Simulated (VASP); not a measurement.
# ZnSnN2 (P-6m2) in VASP: relaxation of cell and atoms with PBE

Aim: the relaxation of cell and atoms of ZnSnN2 with PBE.

All numbers are computed with VASP 6.6.1; they aren't measurements. Logs are shortened: lines on timing, memory, paths and dates and some standing lists are left out, and cuts for length are marked.

**1. The cell of the first run**

Symmetry: P-6m2, No. 187, hexagonal system. The conventional cell has a = 4.052 Å, b = 4.052 Å, c = 4.794 Å, α = 90.00°, β = 90.00°, γ = 120.00°. Within 2.4 Å of Zn (site symmetry -6m2) lie 2 N at 1.74 Å and 3 Sn at 2.34 Å. Within 3.1 Å of Sn (site symmetry -6m2) lie 3 Zn at 2.34 Å and 6 N at 2.91 Å. Within 1.8 Å of N (site symmetry 3m) lie 1 N at 1.32 Å and 1 Zn at 1.74 Å.

The cell was generated, and may not be a known phase.

**2. Relaxation of cell and atoms, PBE**

INCAR

```
SYSTEM = ZnSnN2
  ALGO = Normal
  EDIFF = 1E-7
  EDIFFG = -0.04
  ENCUT = 1330
  GGA = PE
  GGA_COMPAT = .FALSE.
  IBRION = 2
  ISIF = 3
  ISMEAR = 0
  LASPH = .TRUE.
  LCHARG = .FALSE.
  LREAL = .FALSE.
  LWAVE = .FALSE.
  NELM = 120
  NELMIN = 4
  NSW = 90
  PREC = Accurate
  SIGMA = 0.1
```

KPOINTS

```
k-points
0
G
  6 6 4
  0 0 0
```

POSCAR

```
ZnSnN2
1.0
    4.0523245300      0.0000000000      0.0000000000
   -2.0261622600      3.5094159800      0.0000000000
    0.0000000000      0.0000000000      4.7944540700
Zn Sn N
1 1 2
Direct
    0.0000000000      0.0000000000      0.0000000000
    0.6666666700      0.3333333300      0.0000000000
    0.0000000000      0.0000000000      0.6377046500
    0.0000000000      0.0000000000      0.3622953500
```

Potentials or basis: VASP PAW PBE potentials, release 64 (Zn, Sn_d, N_h).

Command:

```console
$ cat potpaw_PBE.64/Zn/POTCAR potpaw_PBE.64/Sn_d/POTCAR potpaw_PBE.64/N_h/POTCAR > POTCAR
$ mpirun -np 1 vasp_std > vasp.out
```

OUTCAR:

```text
SYSTEM = ZnSnN2
   EDIFF = 1E-7
   EDIFFG = -0.04
   ENCUT = 1330
   GGA = PE
   IBRION = 2
   ISIF = 3
   ISMEAR = 0
   LASPH = .TRUE.
   LREAL = .FALSE.
   NELM = 120
   NELMIN = 4
   NSW = 90
   PREC = Accurate

 ion  position               nearest neighbor table
   1  0.000  0.000  0.000-   3 1.74   4 1.74   2 2.34   2 2.34   2 2.34
   2  0.667  0.333  0.000-   1 2.34   1 2.34   1 2.34
   3  0.000  0.000  0.638-   4 1.32   1 1.74
   4  0.000  0.000  0.362-   3 1.32   1 1.74

  LATTYP: Found a hexagonal cell.
 ALAT       =     4.0523245300
 C/A-ratio  =     1.1831367489

  Lattice vectors:

 A1 = (   4.0523245300,   0.0000000000,   0.0000000000)
 A2 = (  -2.0261622600,   3.5094159800,   0.0000000000)
 A3 = (   0.0000000000,   0.0000000000,   4.7944540700)

Analysis of symmetry for initial positions (statically):
=====================================================================
 Subroutine PRICEL returns:
 Original cell was already a primitive cell.

 Routine SETGRP: Setting up the symmetry group for a
 hexagonal supercell.

 Subroutine GETGRP returns: Found 12 space group operations
 (whereof 12 operations were pure point group operations)
 out of a pool of 24 trial point group operations.

The static configuration has the point symmetry D_3h.

Analysis of symmetry for dynamics (positions and initial velocities):
=====================================================================
 Subroutine PRICEL returns:
 Original cell was already a primitive cell.

 Routine SETGRP: Setting up the symmetry group for a
 hexagonal supercell.

 Subroutine GETGRP returns: Found 12 space group operations
 (whereof 12 operations were pure point group operations)
 out of a pool of 24 trial point group operations.

The dynamic configuration has the point symmetry D_3h.

 Subroutine INISYM returns: Found 12 space group operations
 (whereof 12 operations are pure point group operations),
 and found     1 'primitive' translations

----------------------------------------------------------------------------------------

                                     Primitive cell

  volume of cell :      68.1833

  direct lattice vectors                    reciprocal lattice vectors
     4.052324530  0.000000000  0.000000000     0.246771944  0.142473848  0.000000000
    -2.026162260  3.509415980  0.000000000     0.000000000  0.284947697  0.000000000
     0.000000000  0.000000000  4.794454070     0.000000000  0.000000000  0.208574321

  length of vectors
     4.052324530  4.052324521  4.794454070     0.284947696  0.284947697  0.208574321

  position of ions in fractional coordinates (direct lattice)
     0.000000000  0.000000000  0.000000000
     0.666666670  0.333333330  0.000000000
     0.000000000  0.000000000  0.637704650
     0.000000000  0.000000000  0.362295350

  ion indices of the primitive-cell ions
   primitive index   ion index
                 1           1
                 2           2
                 3           3
                 4           4

----------------------------------------------------------------------------------------

 KPOINTS: k-points

Automatic generation of k-mesh.
 Grid dimensions read from file:
 generate k-points for:    6    6    4

 Generating k-lattice:

  Cartesian coordinates                     Fractional coordinates (reciprocal lattice)
     0.041128657  0.023745641  0.000000000     0.166666667  0.000000000  0.000000000
     0.000000000  0.047491283  0.000000000     0.000000000  0.166666667  0.000000000
     0.000000000  0.000000000  0.052143580     0.000000000  0.000000000  0.250000000

  Length of vectors
     0.047491283  0.047491283  0.052143580

  Shift w.r.t. Gamma in fractional coordinates (k-lattice)
     0.000000000  0.000000000  0.000000000

 Subroutine IBZKPT returns following result:
 ===========================================

 Found     21 irreducible k-points:

 Following reciprocal coordinates:
            Coordinates               Weight
  0.000000  0.000000  0.000000      1.000000
  0.166667 -0.000000  0.000000      6.000000
  0.333333  0.000000  0.000000      6.000000
  0.500000 -0.000000  0.000000      3.000000
  0.166667  0.166667  0.000000      6.000000
  0.333333  0.166667  0.000000     12.000000
[... 13 lines left out ...]
  0.333333  0.166667  0.500000     12.000000
  0.333333  0.333333  0.500000      2.000000
   k-points           NKPTS =     21   k-points in BZ     NKDIM =     21   number of bands    NBANDS=     22
   number of dos      NEDOS =    301   number of ions     NIONS =      4
   total plane-waves  NPLWV = 138240
   dimension x,y,z NGX =    48 NGY =   48 NGZ =   60
   dimension x,y,z NGXF=    96 NGYF=   96 NGZF=  120
   ions per type =               1   1   2
   NGX,Y,Z   is equivalent  to a cutoff of  19.69, 19.69, 20.80 a.u.
   NGXF,Y,Z  is equivalent  to a cutoff of  39.38, 39.38, 41.61 a.u.
 SYSTEM =  ZnSnN2
   PREC   = accura    normal or accurate (medium, high low for compatibility)
   ISTART =      0    job   : 0-new  1-cont  2-samecut
   ICHARG =      2    charge: 1-file 2-atom 10-const
   ISPIN  =      1    spin polarized calculation?
   LNONCOLLINEAR =      F non collinear calculations
   LSORBIT =      F    spin-orbit coupling
   LASPH  =      T    aspherical Exc in radial PAW
   ENCUT  = 1330.0 eV  97.75 Ry    9.89 a.u.  12.05 12.05 14.26*2*pi/ulx,y,z
   NELM   =    120;   NELMIN=  4; NELMDL= -5     # of ELM steps
   EDIFF  = 0.1E-06   stopping-criterion for ELM
   LREAL  =      F    real-space projection
   EDIFFG = -.4E-01   stopping-criterion for IOM
   NSW    =     90    number of steps for IOM
   IBRION =      2    ionic relax: 0-MD 1-quasi-New 2-CG
   NFREE  =      1    steps in history (QN), initial steepest desc. (CG)
   ISIF   =      3    stress and relaxation
   ISYM   =      2    0-nonsym 1-usesym 2-fastsym
   POTIM  = 0.5000    time-step for ionic-motion
   TEBEG  =    0.0;   TEEND  =   0.0 temperature during run
   PSTRESS=    0.0 pullay stress
   NELECT =      36.0000    total number of electrons
   NUPDOWN=      -1.0000    fix difference up-down
   EMIN   =  10.00;   EMAX   =-10.00  energy-range for DOS
   EFERMI =   0.00;   METHOD = LEGACY
   ISMEAR =     0;   SIGMA  =   0.10  broadening in eV -4-tet -1-fermi 0-gaus
   EFERMI_NEDOS =   21; number of points for ismear=-14 and -15
   IALGO  =     38    algorithm
   IMIX   =      4    mixing-type and parameters
     AMIX     =   0.40;   BMIX     =  1.00
     AMIX_MAG =   1.60;   BMIX_MAG =  1.00
  volume/ion in A,a.u.               =      17.05       115.03
  Fermi-wavevector in a.u.,A,eV,Ry     =   1.323172  2.500432 23.820859  1.750784
  Thomas-Fermi vector in A             =   2.452799
   LORBIT       =      0    0 simple, 1 ext, 2 COOP (PROOUT), +10 PAW based schemes
   GGA     = PE    functional components
   LHFCALC =     F    Hartree Fock is set to
   AEXX    =    0.0000 exact exchange contribution
   IVDW    =     0    specifies the selected vdW correction
   LEPSILON=     F    determine dielectric tensor
   LRPA    =     F    only Hartree local field effects (RPA)
 conjugate gradient relaxation of ions
 non-spin polarized calculation
 Gauss-broadening in eV      SIGMA  =   0.10
  energy-cutoff  :     1330.00
  volume of cell :       68.18
 maximum number of plane-waves:      7548
   NGX = 25   NGY = 25   NGZ = 29

--------------------------------------- Ionic step        1  -------------------------------------------

 number of electron      36.0000001 magnetization

 Free energy of the ion-electron system (eV)
  ---------------------------------------------------
  ext. energy  EPLUGINS =         0.00000000
  ---------------------------------------------------
  free energy    TOTEN  =       -15.46749118 eV

  energy without entropy =      -15.45722637  energy(sigma->0) =      -15.46235877

------------------------ aborting loop because EDIFF is reached ----------------------------------------

  FORCE on cell =-STRESS in cart. coord.  units (eV):
  Direction    XX          YY          ZZ          XY          YZ          ZX
  --------------------------------------------------------------------------------------
  -------------------------------------------------------------------------------------
  Total       11.5477406     11.5477406      7.8515563      0.0000000     -0.0000000      0.0000000
  in kB      271.3497168    271.3497156    184.4964882      0.0000004     -0.0000000      0.0000000
  external PRESSURE =     242.3986402 kB  Pullay stress =       0.0000000 kB
[... 95 lines left out ...]
  FREE ENERGIE OF THE ION-ELECTRON SYSTEM (eV)
  ---------------------------------------------------
  free  energy   TOTEN  =       -16.1694205954 eV

  energy  without entropy=      -16.1572960020  energy(sigma->0) =      -16.16335830

[... ionic steps 4 to 30 ...]

--------------------------------------- Ionic step       31  -------------------------------------------

 number of electron      36.0000004 magnetization

------------------------ aborting loop because EDIFF is reached ----------------------------------------

  FORCE on cell =-STRESS in cart. coord.  units (eV):
  Direction    XX          YY          ZZ          XY          YZ          ZX
  --------------------------------------------------------------------------------------
  -------------------------------------------------------------------------------------
  Total        0.0312477      0.0312477     -0.2272870      0.0000000     -0.0000000      0.0000000
  in kB        0.3744222      0.3744222     -2.7234391      0.0000000     -0.0000000      0.0000000
  external PRESSURE =      -0.6581983 kB  Pullay stress =       0.0000000 kB
[... 61 lines left out ...]
  energy  without entropy=      -20.0274819132  energy(sigma->0) =      -20.03663862

--------------------------------------- Ionic step       33  -------------------------------------------

 number of electron      35.9999999 magnetization

 Free energy of the ion-electron system (eV)
  ---------------------------------------------------
  ext. energy  EPLUGINS =         0.00000000
  ---------------------------------------------------
  free energy    TOTEN  =       -20.04608876 eV

  energy without entropy =      -20.02758157  energy(sigma->0) =      -20.03683516

 E-fermi :   0.5129     XC(G=0):  -6.7464

 val. band max:        0.5115947786   @ k =   0.3333   0.0000   0.0000
 cond. band min:       0.5159674953   @ k =   0.3333   0.0000   0.5000
 fundamental gap:      0.0043727167
 Fermi energy:         0.5129182592

 k-point     1 :       0.0000    0.0000    0.0000
  band No.  band energies     occupation
      1     -23.8297      2.00000
      2     -20.7525      2.00000
      3     -20.6787      2.00000
      4     -20.6787      2.00000
      5     -20.5525      2.00000
      6     -20.5525      2.00000
[... 545 lines left out ...]
  FREE ENERGIE OF THE ION-ELECTRON SYSTEM (eV)
  ---------------------------------------------------
  free  energy   TOTEN  =       -20.0460887554 eV

  energy  without entropy=      -20.0275815729  energy(sigma->0) =      -20.03683516

 reached required accuracy - stopping structural energy minimisation
```

It took 28 min on 1 thread of Intel Xeon 6975P-C (Granite Rapids), shared host; peak memory 0.51 GiB.

Results:

- Free energy: -20.0461 eV
- Relaxed volume: 33.39 Å³/atom
- Relaxed cell: a = 4.565 Å, b = 4.565 Å, c = 7.400 Å, α = 90.00°, β = 90.00°, γ = 120.00°
- Space group after relaxing (to 0.1 Å): P-6m2 (No. 187)
- Pressure after relaxing: -0.1 GPa
- Largest force after relaxing: 0.004 eV/Å
- Band gap on the k mesh: zero (bands 18 and 19 overlap by 1.36 eV)

Forces on the atoms (eV/Å):
```
Zn   0.000  0.000  0.000
Sn   0.000  0.000  0.000
N    0.000  0.000 -0.004
N    0.000  0.000  0.004
```

Final structure:
```yaml
crystal:
  lattice:
    - [4.56496, 0.00000, 0.00000]
    - [-2.28248, 3.95337, 0.00000]
    - [0.00000, 0.00000, 7.39961]
  atoms:
    - { symbol: Zn, position: [0.00000, 0.00000, 0.00000] }
    - { symbol: Sn, position: [0.66667, 0.33333, 0.00000] }
    - { symbol: N, position: [0.00000, 0.00000, 0.57445] }
    - { symbol: N, position: [0.00000, 0.00000, 0.42555] }
```

Caveat: the volume moved by over 15 % at a fixed basis, so the end points are rough; spin-orbit coupling is left out, which moves the levels of the heavy elements.
